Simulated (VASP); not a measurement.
# Al2Si9C9N2 (an interface model) in VASP: single point with PBE

Aim: the single point of Al2Si9C9N2 (an interface model) with PBE.

Everything below comes from runs of VASP 6.6.1. Logs are shortened: lines on timing, memory, paths and dates and some standing lists are left out, and cuts for length are marked.

## (1) The cell of the first run

The cell holds layers of an interface, 44 atoms: a = 3.095 Å, b = 3.095 Å, c = 55.714 Å, α = 90.00°, β = 90.00°, γ = 120.00°.

## (2) Single point, PBE

File INCAR:

```
ALGO = All
EDIFF = 1E-6
ENCUT = 640
GGA = PE
GGA_COMPAT = F
ISEARCH = 1
ISIF = 2
ISMEAR = 0
KPAR = 4
LASPH = T
LCHARG = T
LREAL = Auto
LVHAR = T
LWAVE = F
NBANDS = 116
NELM = 300
PREC = Accurate
SIGMA = 0.05
```

File KPOINTS:

```
k-points
0
Gamma
  9 9 1
```

File POSCAR:

```
Al2Si9C9N2
1.0
    3.0950015819      0.0000000000      0.0000000000
   -1.5475007910      2.6803499947      0.0000000000
    0.0000000000      0.0000000000     55.7139552865
Si C N Al
18 18 4 4
Direct
    0.0000000000      0.0000000000      0.0089744122
    0.6666666667      0.3333333333      0.0544350007
    0.3333333333      0.6666666667      0.0998174254
    0.0000000000      0.0000000000      0.1452649599
    0.3333333333      0.6666666667      0.1907255483
    0.6666666667      0.3333333333      0.2361079731
    0.0000000000      0.0000000000      0.2815555076
    0.6666666667      0.3333333333      0.3270160960
    0.3333333333      0.6666666667      0.3723985208
    0.0000000000      0.0000000000      0.4178460552
    0.3333333333      0.6666666667      0.4633066437
    0.6666666667      0.3333333333      0.5086890684
    0.0000000000      0.0000000000      0.5541366029
    0.6666666667      0.3333333333      0.5995971914
    0.3333333333      0.6666666667      0.6449796161
    0.0000000000      0.0000000000      0.6904271506
    0.3333333333      0.6666666667      0.7358877391
    0.6666666667      0.3333333333      0.7812701638
    0.6666666667      0.3333333333      0.0203657014
    0.3333333333      0.6666666667      0.0657465584
    0.0000000000      0.0000000000      0.1110964644
    0.3333333333      0.6666666667      0.1566562491
    0.6666666667      0.3333333333      0.2020371061
    0.0000000000      0.0000000000      0.2473870121
    0.6666666667      0.3333333333      0.2929467968
    0.3333333333      0.6666666667      0.3383276538
    0.0000000000      0.0000000000      0.3836775597
    0.3333333333      0.6666666667      0.4292373445
    0.6666666667      0.3333333333      0.4746182015
    0.0000000000      0.0000000000      0.5199681074
    0.6666666667      0.3333333333      0.5655278921
    0.3333333333      0.6666666667      0.6109087491
    0.0000000000      0.0000000000      0.6562586551
    0.3333333333      0.6666666667      0.7018184398
    0.6666666667      0.3333333333      0.7471992968
    0.0000000000      0.0000000000      0.7925492028
    0.0000000000      0.0000000000      0.8194724394
    0.3333333333     -0.3333333333      0.8647887490
    0.0000000000      0.0000000000      0.9101050586
    0.3333333333     -0.3333333333      0.9554213681
    0.3333333333     -0.3333333333      0.8304867696
    0.0000000000      0.0000000000      0.8758030792
    0.3333333333     -0.3333333333      0.9211193888
    0.0000000000      0.0000000000      0.9664356984
```

Potentials or basis: VASP PAW PBE potentials, release 64 (Si, C, N, Al).

Command:

```
cat potpaw_PBE.64/Si/POTCAR potpaw_PBE.64/C/POTCAR potpaw_PBE.64/N/POTCAR potpaw_PBE.64/Al/POTCAR > POTCAR
mpirun -np 4 vasp_std > vasp.out
```

OUTCAR:

```text
EDIFF = 1E-6
   ENCUT = 640
   GGA = PE
   ISIF = 2
   ISMEAR = 0
   LASPH = T
   LREAL = Auto
   NELM = 300
   PREC = Accurate

 ion  position               nearest neighbor table
   1  0.000  0.000  0.009-  19 1.90  19 1.90  19 1.90  44 2.37   2 3.10   2 3.10   2 3.10
   2  0.667  0.333  0.054-  20 1.89  20 1.89  20 1.89  19 1.90   3 3.10   3 3.10   3 3.10   1 3.10
                             1 3.10   1 3.10
   3  0.333  0.667  0.100-  21 1.89  21 1.89  21 1.89  20 1.90   2 3.10   2 3.10   2 3.10   4 3.10
                             4 3.10   4 3.10
   4  0.000  0.000  0.145-  22 1.90  22 1.90  22 1.90  21 1.90   3 3.10   3 3.10   3 3.10   5 3.10
                             5 3.10   5 3.10
   5  0.333  0.667  0.191-  23 1.89  23 1.89  23 1.89  22 1.90   6 3.10   6 3.10   6 3.10   4 3.10
                             4 3.10   4 3.10
   6  0.667  0.333  0.236-  24 1.89  24 1.89  24 1.89  23 1.90   5 3.10   5 3.10   5 3.10   7 3.10
                             7 3.10   7 3.10
   7  0.000  0.000  0.282-  25 1.90  25 1.90  25 1.90  24 1.90   6 3.10   6 3.10   6 3.10   8 3.10
                             8 3.10   8 3.10
   8  0.667  0.333  0.327-  26 1.89  26 1.89  26 1.89  25 1.90   9 3.10   9 3.10   9 3.10   7 3.10
                             7 3.10   7 3.10
   9  0.333  0.667  0.372-  27 1.89  27 1.89  27 1.89  26 1.90   8 3.10   8 3.10   8 3.10  10 3.10
                            10 3.10  10 3.10
[... 37 lines left out ...]
  39  0.000  0.000  0.910-  43 1.89  43 1.89  43 1.89  42 1.91
  40  0.333  0.667  0.955-  44 1.89  44 1.89  44 1.89  43 1.91
  41  0.333  0.667  0.830-  37 1.89  37 1.89  37 1.89  38 1.91  42 3.09  42 3.09  42 3.09
  42  0.000  0.000  0.876-  38 1.89  38 1.89  38 1.89  39 1.91  41 3.09  43 3.09  41 3.09  43 3.09
                            41 3.09  43 3.09
  43  0.333  0.667  0.921-  39 1.89  39 1.89  39 1.89  40 1.91  44 3.09  42 3.09  44 3.09  42 3.09
                            44 3.09  42 3.09
  44  0.000  0.000  0.966-  40 1.89  40 1.89  40 1.89   1 2.37  43 3.09  43 3.09  43 3.09

  LATTYP: Found a hexagonal cell.
 ALAT       =     3.0950015819
 C/A-ratio  =    18.0012687594

  Lattice vectors:

 A1 = (   3.0950015819,   0.0000000000,   0.0000000000)
 A2 = (  -1.5475007910,   2.6803499947,   0.0000000000)
 A3 = (   0.0000000000,   0.0000000000,  55.7139552865)

Analysis of symmetry for initial positions (statically):
=====================================================================
 Subroutine PRICEL returns:
 Original cell was already a primitive cell.

 Routine SETGRP: Setting up the symmetry group for a
 hexagonal supercell.

 Subroutine GETGRP returns: Found  6 space group operations
 (whereof  6 operations were pure point group operations)
 out of a pool of 24 trial point group operations.

The static configuration has the point symmetry C_3v.

Analysis of symmetry for dynamics (positions and initial velocities):
=====================================================================
[... 195 lines left out ...]
   EFERMI =   0.00;   METHOD = LEGACY
   ISMEAR =     0;   SIGMA  =   0.05  broadening in eV -4-tet -1-fermi 0-gaus
   EFERMI_NEDOS =   21; number of points for ismear=-14 and -15
   IALGO  =     58    algorithm
   IMIX   =      4    mixing-type and parameters
     AMIX     =   0.40;   BMIX     =  1.00
     AMIX_MAG =   1.60;   BMIX_MAG =  1.00
  volume/ion in A,a.u.               =      10.50        70.89
  Fermi-wavevector in a.u.,A,eV,Ry     =   1.186607  2.242362 19.157497  1.408036
  Thomas-Fermi vector in A             =   2.322776
   LORBIT       =      0    0 simple, 1 ext, 2 COOP (PROOUT), +10 PAW based schemes
   GGA     = PE    functional components
   LHFCALC =     F    Hartree Fock is set to
   AEXX    =    0.0000 exact exchange contribution
   IVDW    =     0    specifies the selected vdW correction
   LEPSILON=     F    determine dielectric tensor
   LRPA    =     F    only Hartree local field effects (RPA)
 non-spin polarized calculation
 Gauss-broadening in eV      SIGMA  =   0.05
  energy-cutoff  :      640.00
  volume of cell :      462.19
 maximum number of plane-waves:     17101
 NGX is ok and might be reduce to    28

 number of electron     175.9999999 magnetization

 Free energy of the ion-electron system (eV)
  ---------------------------------------------------
  ext. energy  EPLUGINS =         0.00000000
  ---------------------------------------------------
  free energy    TOTEN  =      -327.34511875 eV

  energy without entropy =     -327.34002443  energy(sigma->0) =     -327.34257159

 E-fermi :   9.2603     XC(G=0): -11.2192

 val. band max:        9.2276195006   @ k =   0.0000   0.0000   0.0000
 cond. band min:       9.2763990689   @ k =   0.1111   0.0000   0.0000
 fundamental gap:      0.0487795682
 Fermi energy:         9.2603115582

 k-point     1 :       0.0000    0.0000    0.0000
  band No.  band energies     occupation
      1     -11.5760      2.00000
      2      -9.0051      2.00000
      3      -8.0500      2.00000
      4      -7.7647      2.00000
      5      -7.6686      2.00000
      6      -7.4005      2.00000
[... 1225 lines left out ...]
     99      12.5540      0.00000
    100      12.5957      0.00000
 [bands above 100 left out]

------------------------ aborting loop because EDIFF is reached ----------------------------------------

  FORCE on cell =-STRESS in cart. coord.  units (eV):
  Direction    XX          YY          ZZ          XY          YZ          ZX
  --------------------------------------------------------------------------------------
  -------------------------------------------------------------------------------------
  Total        5.5738313      5.5738313      5.6076647     -0.0000000      0.0000000      0.0000000
  in kB       19.3218197     19.3218197     19.4391043     -0.0000000      0.0000000      0.0000000
  external PRESSURE =      19.3609146 kB  Pullay stress =       0.0000000 kB

 VOLUME and BASIS-vectors are now :
 -----------------------------------------------------------------------------
  energy-cutoff  :      640.00
  volume of cell :      462.19
      direct lattice vectors                 reciprocal lattice vectors
     3.095001582  0.000000000  0.000000000     0.323101612  0.186542803  0.000000000
    -1.547500791  2.680349995  0.000000000     0.000000000  0.373085605  0.000000000
     0.000000000  0.000000000 55.713955287     0.000000000  0.000000000  0.017948824

 POSITION                                       TOTAL-FORCE (eV/Angst)
 -----------------------------------------------------------------------------------
      0.00000      0.00000      0.50000         0.000000     -0.000000      0.903119
      1.54750      0.89345      3.03279         0.000000     -0.000000     -0.199579
     -0.00000      1.78690      5.56122        -0.000000      0.000000     -0.158940
      0.00000      0.00000      8.09329         0.000000     -0.000000     -0.121093
     -0.00000      1.78690     10.62607         0.000000     -0.000000     -0.127672
      1.54750      0.89345     13.15451        -0.000000      0.000000     -0.129095
[... 36 lines left out ...]
     -0.00000      1.78690     51.31920        -0.000000     -0.000000      1.038762
      0.00000      0.00000     53.84396        -0.000000     -0.000000     -0.326962
 -----------------------------------------------------------------------------------
    total drift:                                0.000000      0.000000      0.029498

  FREE ENERGIE OF THE ION-ELECTRON SYSTEM (eV)
  ---------------------------------------------------
  free  energy   TOTEN  =      -327.3451187486 eV

  energy  without entropy=     -327.3400277816  energy(sigma->0) =     -327.34257327
```

OSZICAR:

```text
N       E                     dE             d eps       ncg     rms           ort
DAV:   1     0.684569115278E+03    0.68457E+03   -0.99847E+04  1392   0.168E+03
DAV:   2    -0.294565965691E+03   -0.97914E+03   -0.92853E+03  1392   0.269E+02
[... 11 lines left out ...]
CGA:  14    -0.325958344016E+03   -0.53629E+00   -0.53699E+00  1392   0.426E+01   0.158E+00
 trl  15    -0.326553141689E+03   -0.59480E+00   -0.61330E+00  1392   0.426E+01  -0.251E+01
CGA:  16    -0.326572585391E+03   -0.61424E+00   -0.61330E+00  1392   0.554E+01  -0.222E+00
CGA:  17    -0.327058657008E+03   -0.48607E+00   -0.54412E+00  1392   0.879E+00   0.487E+00
[... 41 lines left out ...]
CGA:  59    -0.327345118159E+03   -0.39081E-05   -0.39053E-05  1392   0.646E-04  -0.160E-04
CGA:  60    -0.327345118749E+03   -0.59002E-06   -0.58901E-06  1392   0.286E-04  -0.148E-05
   1 F= -.32734512E+03 E0= -.32734257E+03  d E =-.509097E-02
```

Wall time 52 min (4 MPI ranks of AMD EPYC 7R13 (Zen 3), shared host); peak memory 1.8 GiB.

Results:

- Free energy: -327.3451 eV
- Pressure: 1.9 GPa
- Largest force: 1.998 eV/Å
- Band gap on the k mesh: zero (bands 88 and 89 overlap by 0.38 eV)

Forces on the atoms (eV/Å):
```
Si   0.000  0.000  0.903
Si   0.000  0.000 -0.200
Si   0.000  0.000 -0.159
Si   0.000  0.000 -0.121
Si   0.000  0.000 -0.128
Si   0.000  0.000 -0.129
Si   0.000  0.000 -0.115
Si   0.000  0.000 -0.128
Si   0.000  0.000 -0.128
Si   0.000  0.000 -0.110
Si   0.000  0.000 -0.118
Si   0.000  0.000 -0.135
Si   0.000  0.000 -0.124
Si   0.000  0.000 -0.132
Si   0.000  0.000 -0.144
Si   0.000  0.000 -0.097
Si   0.000  0.000 -0.173
Si   0.000  0.000 -1.998
C    0.000  0.000  0.507
C    0.000  0.000  0.141
C    0.000  0.000  0.114
C    0.000  0.000  0.120
C    0.000  0.000  0.124
C    0.000  0.000  0.123
C    0.000  0.000  0.128
C    0.000  0.000  0.126
C    0.000  0.000  0.124
C    0.000  0.000  0.130
C    0.000  0.000  0.132
C    0.000  0.000  0.124
C    0.000  0.000  0.125
C    0.000  0.000  0.119
C    0.000  0.000  0.132
C    0.000  0.000  0.195
C    0.000  0.000  0.383
C    0.000  0.000 -0.993
N    0.000  0.000  1.664
N    0.000  0.000 -1.091
N    0.000  0.000 -1.075
N    0.000  0.000 -1.284
Al   0.000  0.000  1.302
Al   0.000  0.000  1.156
Al   0.000  0.000  1.039
Al   0.000  0.000 -0.327
```

The gap in the log of VASP goes by the Fermi energy; the results here count the filled bands.